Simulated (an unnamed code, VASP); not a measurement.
**BaTiO3: VASP beside the unnamed code**

INCAR

```
SYSTEM = BaTiO3
ALGO = Normal
EDIFF = 1E-7
ENCUT = 520
GGA = PE
ISIF = 2
ISMEAR = -1
LASPH = .True.
LCHARG = .False.
LREAL = .False.
LWAVE = .False.
NBANDS = 28
NELM = 60
PREC = Accurate
SIGMA = 0.05
```

KPOINTS

```
k-points
0
Gamma
  9 9 9
  0 0 0
```

Contents of POSCAR:

```
BaTiO3
1.0
    2.8648785846      1.6540384220      2.3482315742
   -2.8648785846      1.6540384220      2.3482315742
    0.0000000000     -3.3080768441      2.3482315742
Ba Ti O
1 1 3
Direct
    0.0000000000      0.0000000000      0.0000000000
    0.5140000000      0.5140000000      0.5140000000
    0.4916000000      0.4916000000      0.9815000000
    0.4916000000      0.9815000000      0.4916000000
    0.9815000000      0.4916000000      0.4916000000
```

Input for the unnamed code:

```yaml
crystal:
  lattice:
    - [2.8648785846, 1.654038422, 2.3482315742]
    - [-2.8648785846, 1.654038422, 2.3482315742]
    - [0.0, -3.3080768441, 2.3482315742]
  atoms:
    - { symbol: Ba, position: [0.0, 0.0, 0.0] }
    - { symbol: Ti, position: [0.514, 0.514, 0.514] }
    - { symbol: O, position: [0.4916, 0.4916, 0.9815] }
    - { symbol: O, position: [0.4916, 0.9815, 0.4916] }
    - { symbol: O, position: [0.9815, 0.4916, 0.4916] }
kpoints:
  mp_grid: { grid: [9, 9, 9] }
  band_path:
    path:
      - [0.0, 0.0, 0.0]
      - [0.5, 0.5, 0.5]
      - [0.5025694503, 0.4974305497, 0.5]
      - [0.5, -0.4974305497, 0.4974305497]
      - [0.5, 0.0, 0.0]
      - [0.0, 0.0, 0.0]
      - [0.4987152749, -0.4987152749, 0.0]
      - [0.5012847251, 0.0, 0.4987152749]
      - [0.5, 0.0, 0.5]
    npoints: 5
scf:
  occupations: { method: fermi_dirac, width: 0.05 }
hamiltonian:
  xc: pbe
  pseudopotentials: { kind: all_electron, lapw: { basis_error: 0.001 } }
output:
  forces: true
  stress: true
  eigenvalues: true
```

Change from the starting cell: volume scaled by 1.04.

Alike in both runs: task single point; functional PBE; k mesh 9 × 9 × 9; occupations fermi-dirac, width 0.05 eV; no spin polarisation.

|  | VASP | unnamed code |
| --- | --- | --- |
| version | VASP 6.6.1 | unnamed code |
| potentials or method | VASP PAW PBE potentials, release 64 (Ba_sv, Ti_sv, O), cutoff 520 eV | all-electron LAPW, scalar-relativistic |

|  | VASP | unnamed code | unnamed code less VASP |
| --- | --- | --- | --- |
| gap on the k mesh at the Fermi level (eV) | 2.29 | 2.33 | +0.045 |
| pressure (GPa) | 0.1 | -1.5 | -1.57 |
| traceless stress, the component that is largest in VASP (GPa) | 0.04 | 0.08 | +0.043 |
| rms of the force components (eV/Å) | 0.089 | 0.114 | +0.0247 |

Atom by atom the forces differ by 0.026 eV/Å (rms over components). The unnamed code ran all-electron here, and VASP with PAW potentials.

Neither program's run includes spin-orbit coupling.

Run times:

- unnamed code: 154 s of wall time on 2 threads of an Arm Neoverse V1, started by `dft run input.yaml --threads 2 --pin off --max-ram 6144MiB --backend cpu --events-out ev --progress --plain --runs-dir out`.

Each run was timed once on a host shared with other jobs, which can slow it. A time includes anything else that the run computed. The unnamed code was a development build.
